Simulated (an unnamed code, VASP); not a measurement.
**FeCo3: VASP beside the unnamed code**

```
Fe Co
1.0
     2.45674    0.00000    0.00000
    -1.22837    2.12760    0.00000
     0.00000    0.00000    8.17263
Fe Co
1 3
Cartesian
  0.0000 1.4184 0.0000
  0.0000 1.4184 4.0863
  1.2284 0.7092 2.0432
  1.2284 0.7092 6.1295
```

Alike in both runs: task single point; functional PBE; k mesh 12 × 12 × 2; occupations gaussian, width 0.1 eV; collinear spin.

|  | VASP | unnamed code |
| --- | --- | --- |
| version | VASP 6.6.1 | unnamed code |
| potentials or method | VASP PAW PBE potentials, release 64 (Fe, Co), cutoff 520 eV | scalar-relativistic, plane waves, PAW |
| valence electrons in the cell | 35 | 67 |

The unnamed code gave:

| Quantity | Value |
| --- | --- |
| gap on the k mesh at the Fermi level (eV) | none |
| pressure (GPa) | 7.0 |
| traceless stress, the component that is largest in VASP (GPa) | -2.31 |
| rms of the force components (eV/Å) | 0.172 |
| net moment per atom (μB) | 1.72 |
| size of the moment on the site where the two differ most (μB) | 1.66 |

Problem. What did VASP give for the same quantities?

Solution. gap on the k mesh at the Fermi level (eV): none; pressure (GPa): 6.4; traceless stress, the component that is largest in VASP (GPa): -2.38; rms of the force components (eV/Å): 0.176; net moment per atom (μB): 1.72; size of the moment on the site where the two differ most (μB): 1.59.

Site moments also hang on the region over which each program counts them. Atom by atom the forces differ by 0.004 eV/Å (rms over components). A gap of «none» marks a metal or a gap that the smearing closes. VASP's potentials hold 35 valence electrons a cell and the unnamed code's 67, so a difference there can come from the potentials and not from the codes.

The k mesh is coarse, so the values compare programs but aren't converged.

Time and hardware:

- unnamed code: 12 s of wall time on 4 threads of an Intel Xeon at 2.7 GHz, started by `dft run input.yaml --threads 4 --pin off --max-ram 8192MiB --backend cpu --events-out ev --progress --plain --runs-dir out`.

Each run was timed once on a host shared with other jobs, which can slow it. A time includes anything else that the run computed. The unnamed code was a development build.
